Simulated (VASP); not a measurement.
A run of VASP 6.6.1:

Contents of INCAR:

```
SYSTEM = ZnCu
PREC = Accurate
ENCUT = 520
EDIFF = 1E-6
ISMEAR = 0
SIGMA = 0.1
LREAL = .FALSE.
LASPH = .TRUE.
NELM = 80
ALGO = Normal
ISIF = 2
LWAVE = .FALSE.
LCHARG = .FALSE.
GGA = PE
IVDW = 12
NBANDS = 18
```

Contents of KPOINTS:

```
regular mesh
0
G
  14 14 14
  0 0 0
```

File POSCAR:

```
ZnCu
1.0
    2.9101969754      0.0000000000      0.0000000000
    0.0000000000      2.9101969754      0.0000000000
    0.0000000000      0.0000000000      2.9101969754
Zn Cu
1 1
Direct
    0.5000000000      0.5000000000      0.5000000000
    0.0000000000      0.0000000000      0.0000000000
```

Potentials or basis: VASP PAW PBE potentials, release 64 (Zn, Cu).

Run with:

```sh
$ cat potpaw_PBE.64/Zn/POTCAR potpaw_PBE.64/Cu/POTCAR > POTCAR
$ mpirun -np 1 vasp_std > vasp.out
```

Hardware: 1 thread of Intel(R) Xeon(R) Processor (Emerald Rapids) (shared host).

How long does it take, and how much memory?

It took 31 s on 1 thread of Intel(R) Xeon(R) Processor (Emerald Rapids), with other jobs on the host, peak memory 0.19 GiB. Counts: scf iterations 13, k points 120.
